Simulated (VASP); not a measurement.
Here is a VASP 6.6.1 calculation.

File POSCAR:

```
AsS2
1.0
    0.0000000000      3.7476045053      3.7476045053
    3.7476045053      0.0000000000      3.7476045053
    3.7476045053      3.7476045053      0.0000000000
As S
2 4
Direct
    0.5000000000      0.5000000000      0.5000000000
    0.7500000000      0.7500000000      0.7500000000
    0.1250000000      0.1250000000      0.1250000000
    0.6250000000      0.1250000000      0.1250000000
    0.1250000000      0.1250000000      0.6250000000
    0.1250000000      0.6250000000      0.1250000000
```

Contents of INCAR.step1:

```
ALGO     = Normal         # electronic algorithm
EDIFF    = 1E-5           # SCF threshold, eV
ENCUT    = 550            # plane-wave cutoff, eV
GGA      = PE             # functional
GGA_COMPAT= F            
ISMEAR   = 0              # smearing method
LASPH    = T              # aspherical terms in the spheres
LCHARG   = F              # write CHGCAR
LREAL    = F              # projectors in reciprocal space
LWAVE    = T              # write WAVECAR
NBANDS   = 26             # bands
NELM     = 120            # most SCF steps
PREC     = Accurate       # precision mode
SIGMA    = 0.1            # smearing width, eV
```

Contents of INCAR.step2:

```
ALGO     = Normal         # electronic algorithm
EDIFF    = 1E-6           # SCF threshold, eV
ENCUT    = 550            # plane-wave cutoff, eV
GGA_COMPAT= F            
ISIF     = 2              # what is computed and relaxed
ISMEAR   = 0              # smearing method
ISTART   = 1            
LASPH    = T              # aspherical terms in the spheres
LCHARG   = F              # write CHGCAR
LMIXTAU  = T            
LREAL    = F              # projectors in reciprocal space
LWAVE    = F              # write WAVECAR
METAGGA  = R2SCAN         # meta-GGA
NBANDS   = 26             # bands
NELM     = 120            # most SCF steps
PREC     = Accurate       # precision mode
SIGMA    = 0.1            # smearing width, eV
```

KPOINTS

```
k-points
0
Gamma
  10 10 10
```

Potentials or basis: VASP PAW PBE potentials, release 64 (As, S).

The run is started by

```console
$ cat potpaw_PBE.64/As/POTCAR potpaw_PBE.64/S/POTCAR > POTCAR
$ cp INCAR.step1 INCAR
$ mpirun -np 1 vasp_std > vasp.out
$ cp INCAR.step2 INCAR
$ mpirun -np 1 vasp_std > vasp.out
```

Task: Predict the pressure.

Result: -0.2 GPa.

Task: What does it give for the band gap on the k mesh?

Result: Zero (bands 17 and 18 overlap by 1.94 eV).

Caveat: the PAW data sets were made with another functional, which shifts forces and pressure a little.

Run time: the r2SCAN single point behind this (6 atoms in its input) took 8.1 min on one MPI rank of Intel Xeon 8481C. The host was shared, so the time is rough.
